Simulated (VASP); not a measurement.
# MgS (Fm-3m) in VASP: single point with PBEsol

Aim: the single point of MgS with PBEsol.

Program: VASP 6.6.1. These are calculated values, not measurements. Logs are shortened: lines on timing, memory, paths and dates and some standing lists are left out, and cuts for length are marked.

### Step 1. The cell of the first run

Symmetry: Fm-3m, No. 225, cubic system. Conventional cell: a = 5.203 Å, b = 5.203 Å, c = 5.203 Å, α = 90.00°, β = 90.00°, γ = 90.00°. Mg (site symmetry m-3m) has 6 S at 2.60 Å within 3.4 Å. S (site symmetry m-3m) has 6 Mg at 2.60 Å within 3.4 Å.

### Step 2. Single point, PBEsol

File POSCAR:

```
MgS
1.0
    0.0000000000      2.6016500000      2.6016500000
    2.6016500000      0.0000000000      2.6016500000
    2.6016500000      2.6016500000      0.0000000000
Mg S
1 1
Direct
    0.0000000000      0.0000000000      0.0000000000
    0.5000000000      0.5000000000      0.5000000000
```

File INCAR.step1:

```
SYSTEM = MgS
PREC     = Accurate       ! precision mode
ENCUT    = 520            ! plane-wave cutoff, eV
EDIFF    = 1E-6           ! SCF threshold, eV
ISMEAR   = 0              ! smearing method
SIGMA    = 0.05           ! smearing width, eV
LREAL    = .FALSE.        ! projectors in reciprocal space
LASPH    = .TRUE.         ! aspherical terms in the spheres
NELM     = 120            ! most SCF steps
ALGO     = Normal         ! electronic algorithm
ISIF     = 2              ! what is computed and relaxed
LWAVE    = .FALSE.        ! write WAVECAR
LCHARG   = .TRUE.         ! write CHGCAR
GGA      = PS             ! functional
NBANDS   = 11             ! bands
GGA_COMPAT= .FALSE.      
NEDOS    = 2001           ! points of the DOS
LORBIT   = 11             ! projections on sites
```

File KPOINTS.step1:

```
regular mesh
0
G
  10 10 10
  0 0 0
```

File INCAR.step2:

```
SYSTEM = MgS
PREC     = Accurate       ! precision mode
ENCUT    = 520            ! plane-wave cutoff, eV
EDIFF    = 1E-6           ! SCF threshold, eV
ISMEAR   = -5             ! smearing method
SIGMA    = 0.05           ! smearing width, eV
LREAL    = .FALSE.        ! projectors in reciprocal space
LASPH    = .TRUE.         ! aspherical terms in the spheres
NELM     = 120            ! most SCF steps
ALGO     = Normal         ! electronic algorithm
ISIF     = 2              ! what is computed and relaxed
LWAVE    = .FALSE.        ! write WAVECAR
LCHARG   = .FALSE.        ! write CHGCAR
GGA      = PS             ! functional
LORBIT   = 11             ! projections on sites
NEDOS    = 1001           ! points of the DOS
ICHARG   = 11             ! starting density
GGA_COMPAT= .FALSE.
```

File KPOINTS.step2:

```
regular mesh
0
G
  15 15 15
  0 0 0
```

Potentials or basis: VASP PAW PBE potentials, release 64 (Mg, S).

The run is started by

```sh
$ cat potpaw_PBE.64/Mg/POTCAR potpaw_PBE.64/S/POTCAR > POTCAR
$ cp INCAR.step1 INCAR
$ cp KPOINTS.step1 KPOINTS
$ mpirun -np 1 vasp_std > vasp.out
$ cp INCAR.step2 INCAR
$ cp KPOINTS.step2 KPOINTS
$ mpirun -np 1 vasp_std > vasp.out
```

OUTCAR:

```text
SYSTEM = MgS
   PREC = Accurate
   ENCUT = 520
   EDIFF = 1E-6
   ISMEAR = -5
   LREAL = .FALSE.
   LASPH = .TRUE.
   NELM = 120
   ISIF = 2
   GGA = PS
   LORBIT = 11
   ICHARG = 11

 ion  position               nearest neighbor table
   1  0.000  0.000  0.000-   2 2.60   2 2.60   2 2.60   2 2.60   2 2.60   2 2.60
   2  0.500  0.500  0.500-   1 2.60   1 2.60   1 2.60   1 2.60   1 2.60   1 2.60

  LATTYP: Found a face centered cubic cell.
 ALAT       =     5.2033000000

  Lattice vectors:

 A1 = (   0.0000000000,   2.6016500000,   2.6016500000)
 A2 = (   2.6016500000,   0.0000000000,   2.6016500000)
 A3 = (   2.6016500000,   2.6016500000,   0.0000000000)

Analysis of symmetry for initial positions (statically):
=====================================================================
 Subroutine PRICEL returns:
 Original cell was already a primitive cell.

 Routine SETGRP: Setting up the symmetry group for a
 face centered cubic supercell.

 Subroutine GETGRP returns: Found 48 space group operations
 (whereof 48 operations were pure point group operations)
 out of a pool of 48 trial point group operations.

The static configuration has the point symmetry O_h .

Analysis of symmetry for dynamics (positions and initial velocities):
=====================================================================
 Subroutine PRICEL returns:
 Original cell was already a primitive cell.

 Routine SETGRP: Setting up the symmetry group for a
 face centered cubic supercell.

 Subroutine GETGRP returns: Found 48 space group operations
 (whereof 48 operations were pure point group operations)
 out of a pool of 48 trial point group operations.

The dynamic configuration has the point symmetry O_h .

 Subroutine INISYM returns: Found 48 space group operations
 (whereof 48 operations are pure point group operations),
 and found     1 'primitive' translations

----------------------------------------------------------------------------------------

                                     Primitive cell

  volume of cell :      35.2190

  direct lattice vectors                    reciprocal lattice vectors
     0.000000000  2.601650000  2.601650000    -0.192185728  0.192185728  0.192185728
     2.601650000  0.000000000  2.601650000     0.192185728 -0.192185728  0.192185728
     2.601650000  2.601650000  0.000000000     0.192185728  0.192185728 -0.192185728

  length of vectors
     3.679288715  3.679288715  3.679288715     0.332875446  0.332875446  0.332875446

  position of ions in fractional coordinates (direct lattice)
     0.000000000  0.000000000  0.000000000
     0.500000000  0.500000000  0.500000000

  ion indices of the primitive-cell ions
   primitive index   ion index
                 1           1
                 2           2

----------------------------------------------------------------------------------------

 KPOINTS: regular mesh

Automatic generation of k-mesh.
 Grid dimensions read from file:
 generate k-points for:   15   15   15

 Generating k-lattice:

  Cartesian coordinates                     Fractional coordinates (reciprocal lattice)
    -0.012812382  0.012812382  0.012812382     0.066666667  0.000000000  0.000000000
     0.012812382 -0.012812382  0.012812382     0.000000000  0.066666667  0.000000000
     0.012812382  0.012812382 -0.012812382     0.000000000  0.000000000  0.066666667

  Length of vectors
     0.022191696  0.022191696  0.022191696

  Shift w.r.t. Gamma in fractional coordinates (k-lattice)
     0.000000000  0.000000000  0.000000000

 TETIRR: Found    484 inequivalent tetrahedra from    20250

 Subroutine IBZKPT returns following result:
 ===========================================

 Found    120 irreducible k-points:

 Following reciprocal coordinates:
            Coordinates               Weight
  0.000000  0.000000  0.000000      1.000000
  0.066667  0.000000  0.000000      8.000000
  0.133333  0.000000  0.000000      8.000000
  0.200000  0.000000  0.000000      8.000000
  0.266667  0.000000  0.000000      8.000000
  0.333333  0.000000  0.000000      8.000000
[... 16 lines left out ...]
  0.133333  0.133333  0.000000      6.000000
  0.200000  0.133333  0.000000     24.000000
 [... further k-points ...]
   k-points           NKPTS =    120   k-points in BZ     NKDIM =    120   number of bands    NBANDS=      8
   number of dos      NEDOS =   1001   number of ions     NIONS =      2
   total plane-waves  NPLWV =  21952
   dimension x,y,z NGX =    28 NGY =   28 NGZ =   28
   dimension x,y,z NGXF=    56 NGYF=   56 NGZF=   56
   ions per type =               1   1
   NGX,Y,Z   is equivalent  to a cutoff of  12.65, 12.65, 12.65 a.u.
   NGXF,Y,Z  is equivalent  to a cutoff of  25.30, 25.30, 25.30 a.u.
 SYSTEM =  MgS
   PREC   = accura    normal or accurate (medium, high low for compatibility)
   ISTART =      0    job   : 0-new  1-cont  2-samecut
   ICHARG =     11    charge: 1-file 2-atom 10-const
   ISPIN  =      1    spin polarized calculation?
   LNONCOLLINEAR =      F non collinear calculations
   LSORBIT =      F    spin-orbit coupling
   LASPH  =      T    aspherical Exc in radial PAW
   ENCUT  =  520.0 eV  38.22 Ry    6.18 a.u.   6.84  6.84  6.84*2*pi/ulx,y,z
   NELM   =    120;   NELMIN=  2; NELMDL=  0     # of ELM steps
   EDIFF  = 0.1E-05   stopping-criterion for ELM
   LREAL  =      F    real-space projection
   EDIFFG = 0.1E-04   stopping-criterion for IOM
   NSW    =      0    number of steps for IOM
   IBRION =     -1    ionic relax: 0-MD 1-quasi-New 2-CG
   NFREE  =      0    steps in history (QN), initial steepest desc. (CG)
   ISIF   =      2    stress and relaxation
   ISYM   =      2    0-nonsym 1-usesym 2-fastsym
   POTIM  = 0.5000    time-step for ionic-motion
   TEBEG  =    0.0;   TEEND  =   0.0 temperature during run
   PSTRESS=    0.0 pullay stress
   NELECT =       8.0000    total number of electrons
   NUPDOWN=      -1.0000    fix difference up-down
   EMIN   =  10.00;   EMAX   =-10.00  energy-range for DOS
   EFERMI =   0.00;   METHOD = LEGACY
   ISMEAR =    -5;   SIGMA  =   0.05  broadening in eV -4-tet -1-fermi 0-gaus
   EFERMI_NEDOS =   21; number of points for ismear=-14 and -15
   IALGO  =     38    algorithm
   IMIX   =      4    mixing-type and parameters
     AMIX     =   0.40;   BMIX     =  1.00
     AMIX_MAG =   1.60;   BMIX_MAG =  1.00
  volume/ion in A,a.u.               =      17.61       118.83
  Fermi-wavevector in a.u.,A,eV,Ry     =   0.998878  1.887606 13.575323  0.997758
  Thomas-Fermi vector in A             =   2.131131
   LORBIT       =     11    0 simple, 1 ext, 2 COOP (PROOUT), +10 PAW based schemes
   GGA     = PS    functional components
   LHFCALC =     F    Hartree Fock is set to
   AEXX    =    0.0000 exact exchange contribution
   IVDW    =     0    specifies the selected vdW correction
   LEPSILON=     F    determine dielectric tensor
   LRPA    =     F    only Hartree local field effects (RPA)
 non-spin polarized calculation
 Fermi weights with tetrahedron method with Bloechl corrections
  energy-cutoff  :      520.00
  volume of cell :       35.22
 maximum number of plane-waves:       963

 number of electron       8.0000000 magnetization

 Free energy of the ion-electron system (eV)
  ---------------------------------------------------
  ext. energy  EPLUGINS =         0.00000000
  ---------------------------------------------------
  free energy    TOTEN  =        -9.07360741 eV

  energy without entropy =       -9.07360741  energy(sigma->0) =       -9.07360741

 E-fermi :   3.6753     XC(G=0):  -9.8366

 val. band max:        3.6750431121   @ k =   0.0000   0.0000   0.0000
 cond. band min:       6.4263656217   @ k =   0.4667   0.4667   0.0000
 fundamental gap:      2.7513225096
 Fermi energy:         3.6752568559

 k-point     1 :       0.0000    0.0000    0.0000
  band No.  band energies     occupation
      1      -9.0081      2.00000
      2       3.6750      2.00000
      3       3.6750      2.00000
      4       3.6750      2.00000
      5       7.2682      0.00000
      6      11.5294      0.00000
      7      11.5294      0.00000
      8      11.5294      0.00000

 k-point     2 :       0.0667    0.0000    0.0000
  band No.  band energies     occupation
      1      -8.9640      2.00000
      2       3.3117      2.00000
      3       3.6439      2.00000
      4       3.6439      2.00000
      5       7.5716      0.00000
      6      11.3802      0.00000
      7      11.6219      0.00000
      8      11.6219      0.00000

 k-point     3 :       0.1333    0.0000    0.0000
  band No.  band energies     occupation
      1      -8.8349      2.00000
      2       2.4906      2.00000
      3       3.5592      2.00000
      4       3.5592      2.00000
      5       8.1475      0.00000
      6      11.1898      0.00000
      7      11.7969      0.00000
      8      11.7969      0.00000
[... 210 lines left out ...]
 k-point    23 :       0.1333    0.1333    0.0000
  band No.  band energies     occupation
      1      -8.7781      2.00000
      2       2.5401      2.00000
      3       3.3041      2.00000
      4       3.3041      2.00000
      5       8.5401      0.00000
      6      10.4495      0.00000
      7      11.9857      0.00000
      8      12.2927      0.00000

 k-point    24 :       0.2000    0.1333    0.0000
  band No.  band energies     occupation
      1      -8.6286      2.00000
      2       1.9246      2.00000
      3       3.1414      2.00000
      4       3.1790      2.00000
      5       8.9551      0.00000
      6      10.1770      0.00000
      7      11.3875      0.00000
      8      12.5492      0.00000

 [... further k-points ...]

------------------------ aborting loop because EDIFF is reached ----------------------------------------

  FORCE on cell =-STRESS in cart. coord.  units (eV):
  Direction    XX          YY          ZZ          XY          YZ          ZX
  --------------------------------------------------------------------------------------
  -------------------------------------------------------------------------------------
  Total       -0.2513868     -0.2513868     -0.2513868      0.0000000      0.0000000     -0.0000000
  in kB      -11.4360620    -11.4360620    -11.4360620      0.0000000      0.0000000     -0.0000000
  external PRESSURE =     -11.4360620 kB  Pullay stress =       0.0000000 kB

 VOLUME and BASIS-vectors are now :
 -----------------------------------------------------------------------------
  energy-cutoff  :      520.00
  volume of cell :       35.22
      direct lattice vectors                 reciprocal lattice vectors
     0.000000000  2.601650000  2.601650000    -0.192185728  0.192185728  0.192185728
     2.601650000  0.000000000  2.601650000     0.192185728 -0.192185728  0.192185728
     2.601650000  2.601650000  0.000000000     0.192185728  0.192185728 -0.192185728

 POSITION                                       TOTAL-FORCE (eV/Angst)
 -----------------------------------------------------------------------------------
      0.00000      0.00000      0.00000         0.000000      0.000000     -0.000000
      2.60165      2.60165      2.60165        -0.000000     -0.000000      0.000000
 -----------------------------------------------------------------------------------
    total drift:                                0.000000      0.000000      0.000000

  FREE ENERGIE OF THE ION-ELECTRON SYSTEM (eV)
  ---------------------------------------------------
  free  energy   TOTEN  =        -9.0736074140 eV

  energy  without entropy=       -9.0736074140  energy(sigma->0) =       -9.07360741

 total charge

# of ion       s       p       d       tot
------------------------------------------
    1        0.137   0.129   0.040   0.306
    2        1.309   2.478   0.000   3.787
--------------------------------------------------
tot          1.446   2.607   0.040   4.093
```

Wall time 27 s (1 thread of Intel Xeon 8481C, shared host); peak memory 0.17 GiB.

What came out:

```yaml
Valence_electrons_inside_the_program's_atomic_spheres: Mg 0.31; S 3.79
```

Levels at points of the mesh, in eV from the valence-band top:
```tsv
k point	band 2	band 3	band 4	band 5	band 6	band 7
(0.00, 0.00, 0.00)	0.00	0.00	0.00	3.59	7.85	7.85
```

Caveat: the PAW data sets were made with another functional, which shifts forces and pressure a little.
